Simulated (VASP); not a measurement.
# K (Im-3m) in VASP: notebook

Runs on K. Level: PBEsol. Tasks: single point.

Everything below comes from runs of VASP 6.6.1. Logs are shortened: lines on timing, memory, paths and dates and some standing lists are left out, and cuts for length are marked.

### 1 The cell of the first run

The structure is cubic, space group Im-3m (No. 229). Conventional cell: a = 4.101 Å, b = 4.101 Å, c = 4.101 Å, α = 90.00°, β = 90.00°, γ = 90.00°. Within 4.7 Å of K (site symmetry m-3m) lie 14 K at 3.55 to 4.10 Å.

### 2 Single point, PBEsol

Input file INCAR:

```
ALGO = Normal ; EDIFF = 1E-6
ENCUT = 500 ; GGA = PS
GGA_COMPAT = False ; ISIF = 2
ISMEAR = -1 ; LASPH = True
LCHARG = False ; LREAL = False
LWAVE = False ; NBANDS = 10
NELM = 120 ; PREC = Accurate
SIGMA = 0.1
```

Input file KPOINTS:

```
k-points
0
Gamma
  7 7 7
```

Input file POSCAR:

```
K
1.0
   -2.0505404928      2.0505404928      2.0505404928
    2.0505404928     -2.0505404928      2.0505404928
    2.0505404928      2.0505404928     -2.0505404928
K
1
Direct
    0.0000000000      0.0000000000      0.0000000000
```

Potentials or basis: VASP PAW PBE potentials, release 64 (K_sv).

On the command line:

```sh
> cat potpaw_PBE.64/K_sv/POTCAR > POTCAR
> mpirun -np 1 vasp_std > vasp.out
```

OUTCAR:

```text
EDIFF = 1E-6
   ENCUT = 500
   GGA = PS
   ISIF = 2
   ISMEAR = -1
   LASPH = True
   LREAL = False
   NELM = 120
   PREC = Accurate

 ion  position               nearest neighbor table
   1  0.000  0.000  0.000-

  LATTYP: Found a body centered cubic cell.
 ALAT       =     4.1010809856

  Lattice vectors:

 A1 = (  -2.0505404928,   2.0505404928,   2.0505404928)
 A2 = (   2.0505404928,  -2.0505404928,   2.0505404928)
 A3 = (   2.0505404928,   2.0505404928,  -2.0505404928)

Analysis of symmetry for initial positions (statically):
=====================================================================
 Subroutine PRICEL returns:
 Original cell was already a primitive cell.

 Routine SETGRP: Setting up the symmetry group for a
 body centered cubic supercell.

 Subroutine GETGRP returns: Found 48 space group operations
 (whereof 48 operations were pure point group operations)
 out of a pool of 48 trial point group operations.

The static configuration has the point symmetry O_h .

Analysis of symmetry for dynamics (positions and initial velocities):
=====================================================================
 Subroutine PRICEL returns:
 Original cell was already a primitive cell.

 Routine SETGRP: Setting up the symmetry group for a
 body centered cubic supercell.

 Subroutine GETGRP returns: Found 48 space group operations
 (whereof 48 operations were pure point group operations)
 out of a pool of 48 trial point group operations.

The dynamic configuration has the point symmetry O_h .

 Subroutine INISYM returns: Found 48 space group operations
 (whereof 48 operations are pure point group operations),
 and found     1 'primitive' translations

----------------------------------------------------------------------------------------

                                     Primitive cell

  volume of cell :      34.4878

  direct lattice vectors                    reciprocal lattice vectors
    -2.050540493  2.050540493  2.050540493     0.000000000  0.243838150  0.243838150
     2.050540493 -2.050540493  2.050540493     0.243838150  0.000000000  0.243838150
     2.050540493  2.050540493 -2.050540493     0.243838150  0.243838150  0.000000000

  length of vectors
     3.551640317  3.551640317  3.551640317     0.344839219  0.344839219  0.344839219

  position of ions in fractional coordinates (direct lattice)
     0.000000000  0.000000000  0.000000000

  ion indices of the primitive-cell ions
   primitive index   ion index
                 1           1

----------------------------------------------------------------------------------------

 KPOINTS: k-points

Automatic generation of k-mesh.
 Grid dimensions read from file:
 generate k-points for:    7    7    7

 Generating k-lattice:

  Cartesian coordinates                     Fractional coordinates (reciprocal lattice)
     0.000000000  0.034834021  0.034834021     0.142857143  0.000000000  0.000000000
     0.034834021  0.000000000  0.034834021     0.000000000  0.142857143  0.000000000
     0.034834021  0.034834021  0.000000000     0.000000000  0.000000000  0.142857143

  Length of vectors
     0.049262746  0.049262746  0.049262746

  Shift w.r.t. Gamma in fractional coordinates (k-lattice)
     0.000000000  0.000000000  0.000000000

 Subroutine IBZKPT returns following result:
 ===========================================

 Found     20 irreducible k-points:

 Following reciprocal coordinates:
            Coordinates               Weight
  0.000000  0.000000  0.000000      1.000000
  0.142857  0.000000  0.000000     12.000000
  0.285714  0.000000  0.000000     12.000000
  0.428571  0.000000  0.000000     12.000000
  0.142857  0.142857  0.000000     24.000000
  0.285714  0.142857 -0.000000     48.000000
[... 12 lines left out ...]
 -0.428571 -0.428571  0.285714      8.000000
 -0.428571  0.428571  0.428571      6.000000
   k-points           NKPTS =     20   k-points in BZ     NKDIM =     20   number of bands    NBANDS=     10
   number of dos      NEDOS =    301   number of ions     NIONS =      1
   total plane-waves  NPLWV =  21952
   dimension x,y,z NGX =    28 NGY =   28 NGZ =   28
   dimension x,y,z NGXF=    56 NGYF=   56 NGZF=   56
   ions per type =               1
   NGX,Y,Z   is equivalent  to a cutoff of  13.11, 13.11, 13.11 a.u.
   NGXF,Y,Z  is equivalent  to a cutoff of  26.21, 26.21, 26.21 a.u.
 SYSTEM =  unknown system
   PREC   = accura    normal or accurate (medium, high low for compatibility)
   ISTART =      0    job   : 0-new  1-cont  2-samecut
   ICHARG =      2    charge: 1-file 2-atom 10-const
   ISPIN  =      1    spin polarized calculation?
   LNONCOLLINEAR =      F non collinear calculations
   LSORBIT =      F    spin-orbit coupling
   LASPH  =      T    aspherical Exc in radial PAW
   ENCUT  =  500.0 eV  36.75 Ry    6.06 a.u.   6.48  6.48  6.48*2*pi/ulx,y,z
   NELM   =    120;   NELMIN=  2; NELMDL= -5     # of ELM steps
   EDIFF  = 0.1E-05   stopping-criterion for ELM
   LREAL  =      F    real-space projection
   EDIFFG = 0.1E-04   stopping-criterion for IOM
   NSW    =      0    number of steps for IOM
   IBRION =     -1    ionic relax: 0-MD 1-quasi-New 2-CG
   NFREE  =      0    steps in history (QN), initial steepest desc. (CG)
   ISIF   =      2    stress and relaxation
   ISYM   =      2    0-nonsym 1-usesym 2-fastsym
   POTIM  = 0.5000    time-step for ionic-motion
   TEBEG  =    0.0;   TEEND  =   0.0 temperature during run
   PSTRESS=    0.0 pullay stress
   NELECT =       9.0000    total number of electrons
   NUPDOWN=      -1.0000    fix difference up-down
   EMIN   =  10.00;   EMAX   =-10.00  energy-range for DOS
   EFERMI =   0.00;   METHOD = LEGACY
   ISMEAR =    -1;   SIGMA  =   0.10  broadening in eV -4-tet -1-fermi 0-gaus
   EFERMI_NEDOS =   21; number of points for ismear=-14 and -15
   IALGO  =     38    algorithm
   IMIX   =      4    mixing-type and parameters
     AMIX     =   0.40;   BMIX     =  1.00
     AMIX_MAG =   1.60;   BMIX_MAG =  1.00
  volume/ion in A,a.u.               =      34.49       232.73
  Fermi-wavevector in a.u.,A,eV,Ry     =   1.046166  1.976967 14.891081  1.094464
  Thomas-Fermi vector in A             =   2.180993
   LORBIT       =      0    0 simple, 1 ext, 2 COOP (PROOUT), +10 PAW based schemes
   GGA     = PS    functional components
   LHFCALC =     F    Hartree Fock is set to
   AEXX    =    0.0000 exact exchange contribution
   IVDW    =     0    specifies the selected vdW correction
   LEPSILON=     F    determine dielectric tensor
   LRPA    =     F    only Hartree local field effects (RPA)
 non-spin polarized calculation
  energy-cutoff  :      500.00
  volume of cell :       34.49
 maximum number of plane-waves:       895
 NGX is ok and might be reduce to    28

 number of electron       9.0000001 magnetization

 Free energy of the ion-electron system (eV)
  ---------------------------------------------------
  ext. energy  EPLUGINS =         0.00000000
  ---------------------------------------------------
  free energy    TOTEN  =        -0.50116939 eV

  energy without entropy =       -0.47713664  energy(sigma->0) =       -0.48915302

 E-fermi :   2.3486     XC(G=0):  -8.0054

 val. band max:        2.0726648714   @ k =  -0.2857   0.2857   0.2857
 cond. band min:       2.3540711737   @ k =  -0.2857   0.4286   0.1429
 fundamental gap:      0.2814063023
 Fermi energy:         2.3486264332

 k-point     1 :       0.0000    0.0000    0.0000
  band No.  band energies     occupation
      1     -29.7323      2.00000
      2     -12.9470      2.00000
      3     -12.9470      2.00000
      4     -12.9470      2.00000
      5      -0.9974      2.00000
      6       6.9933      0.00000
      7       6.9933      0.00000
      8       6.9933      0.00000
      9       8.6137      0.00000
     10       8.6137      0.00000

 k-point     2 :       0.1429    0.0000    0.0000
  band No.  band energies     occupation
      1     -29.7120      2.00000
      2     -13.0980      2.00000
      3     -12.9883      2.00000
      4     -12.9491      2.00000
      5      -0.4962      2.00000
      6       6.4873      0.00000
      7       6.5386      0.00000
      8       7.4686      0.00000
      9       8.2082      0.00000
     10       8.5783      0.00000

 k-point     3 :       0.2857    0.0000    0.0000
  band No.  band energies     occupation
      1     -29.6659      2.00000
      2     -13.4162      2.00000
      3     -13.0793      2.00000
      4     -12.9539      2.00000
      5       0.7653      2.00000
      6       5.1108      0.00000
      7       5.7633      0.00000
      8       8.4857      0.00000
      9       8.7377      0.00000
     10       8.8125      0.00000

 k-point     4 :       0.4286    0.0000    0.0000
  band No.  band energies     occupation
      1     -29.6284      2.00000
      2     -13.6536      2.00000
      3     -13.1505      2.00000
      4     -12.9579      2.00000
      5       2.0615      1.89280
      6       4.1576      0.00000
      7       5.2779      0.00000
      8       8.6944      0.00000
      9       9.2852      0.00000
     10      10.6514      0.00000
[... 170 lines left out ...]
 k-point    18 :      -0.4286    0.4286    0.2857
  band No.  band energies     occupation
      1     -29.5826      2.00000
      2     -13.5076      2.00000
      3     -13.3126      2.00000
      4     -13.2539      2.00000
      5       2.9672      0.00411
      6       3.5774      0.00001
      7       6.7293      0.00000
      8       6.8498      0.00000
      9       8.8239      0.00000
     10      10.2520      0.00000

 k-point    19 :      -0.4286   -0.4286    0.2857
  band No.  band energies     occupation
      1     -29.5691      2.00000
      2     -13.4479      2.00000
      3     -13.4479      2.00000
      4     -13.2655      2.00000
      5       3.2487      0.00025
      6       3.2487      0.00025
      7       6.2841      0.00000
      8       8.4258      0.00000
      9       8.4258      0.00000
     10      11.2980      0.00000

 k-point    20 :      -0.4286    0.4286    0.4286
  band No.  band energies     occupation
      1     -29.5569      2.00000
      2     -13.4320      2.00000
      3     -13.3993      2.00000
      4     -13.3993      2.00000
      5       2.9858      0.00341
      6       3.1038      0.00105
      7       8.1208      0.00000
      8       8.1208      0.00000
      9       8.3609      0.00000
     10      10.3327      0.00000

------------------------ aborting loop because EDIFF is reached ----------------------------------------

  FORCE on cell =-STRESS in cart. coord.  units (eV):
  Direction    XX          YY          ZZ          XY          YZ          ZX
  --------------------------------------------------------------------------------------
  -------------------------------------------------------------------------------------
  Total        2.1457059      2.1457059      2.1457059      0.0000000      0.0000000      0.0000000
  in kB       99.6817696     99.6817696     99.6817696      0.0000000      0.0000000      0.0000000
  external PRESSURE =      99.6817696 kB  Pullay stress =       0.0000000 kB

 VOLUME and BASIS-vectors are now :
 -----------------------------------------------------------------------------
  energy-cutoff  :      500.00
  volume of cell :       34.49
      direct lattice vectors                 reciprocal lattice vectors
    -2.050540493  2.050540493  2.050540493     0.000000000  0.243838150  0.243838150
     2.050540493 -2.050540493  2.050540493     0.243838150  0.000000000  0.243838150
     2.050540493  2.050540493 -2.050540493     0.243838150  0.243838150  0.000000000

 POSITION                                       TOTAL-FORCE (eV/Angst)
 -----------------------------------------------------------------------------------
      0.00000      0.00000      0.00000        -0.000000      0.000000     -0.000000
 -----------------------------------------------------------------------------------
    total drift:                               -0.000000     -0.000000     -0.000000

  FREE ENERGIE OF THE ION-ELECTRON SYSTEM (eV)
  ---------------------------------------------------
  free  energy   TOTEN  =        -0.5011693864 eV

  energy  without entropy=       -0.4771366438  energy(sigma->0) =       -0.48915302
```

Wall time 12 s (1 thread of Intel Xeon 8481C, shared host); peak memory 0.15 GiB.

What came out:

| Property | Result |
| --- | --- |
| Free energy | -0.5012 eV |
| Pressure | 10.0 GPa |
| Band gap on the k mesh | zero (an odd number of electrons rules out a gap without spin polarisation) |

Caveat: the cell stands under pressure; the PAW data sets were made with another functional, which shifts forces and pressure a little.

### 3 Single point, PBEsol

This run uses another cell than the first one, of 17.34 Å³/atom.

Input file INCAR:

```
PREC     = Accurate       # precision mode
ENCUT    = 500            # plane-wave cutoff, eV
EDIFF    = 1E-6           # SCF threshold, eV
ISMEAR   = -1             # smearing method
SIGMA    = 0.1            # smearing width, eV
LREAL    = F              # projectors in reciprocal space
LASPH    = T              # aspherical terms in the spheres
NELM     = 120            # most SCF steps
ALGO     = Normal         # electronic algorithm
ISIF     = 2              # what is computed and relaxed
LWAVE    = F              # write WAVECAR
LCHARG   = F              # write CHGCAR
GGA      = PS             # functional
NBANDS   = 10             # bands
GGA_COMPAT= F
```

Input file KPOINTS:

```
Automatic mesh
0
Gamma
  7 7 7
```

Input file POSCAR:

```
K
1.0
   -1.6303897438      1.6303897438      1.6303897438
    1.6303897438     -1.6303897438      1.6303897438
    1.6303897438      1.6303897438     -1.6303897438
K
1
Direct
    0.0000000000      0.0000000000      0.0000000000
```

Potentials or basis: VASP PAW PBE potentials, release 64 (K_sv).

On the command line:

```sh
> cat potpaw_PBE.64/K_sv/POTCAR > POTCAR
> mpirun -np 1 vasp_std > vasp.out
```

Wall time 6.4 s (1 thread of Intel Xeon 8481C, shared host); peak memory 0.13 GiB.

The run converged. Its results:

* Free energy: 1.8946 eV
* Pressure: 40.9 GPa
* Band gap on the k mesh: zero (an odd number of electrons rules out a gap without spin polarisation)

Levels at points of the mesh, in eV from the Fermi level:
```tsv
k point	band 3	band 4	band 5	band 6	band 7	band 8
(0.00, 0.00, 0.00)	-14.97	-14.97	-2.53	4.55	4.55	4.55
```

Caveat: the k points lie up to 0.39 Å⁻¹ apart, too coarse for converged energies and pressures of a metal; the PAW data sets were made with another functional, which shifts forces and pressure a little.

The gap in the log of VASP goes by the Fermi energy; the results here count the filled bands.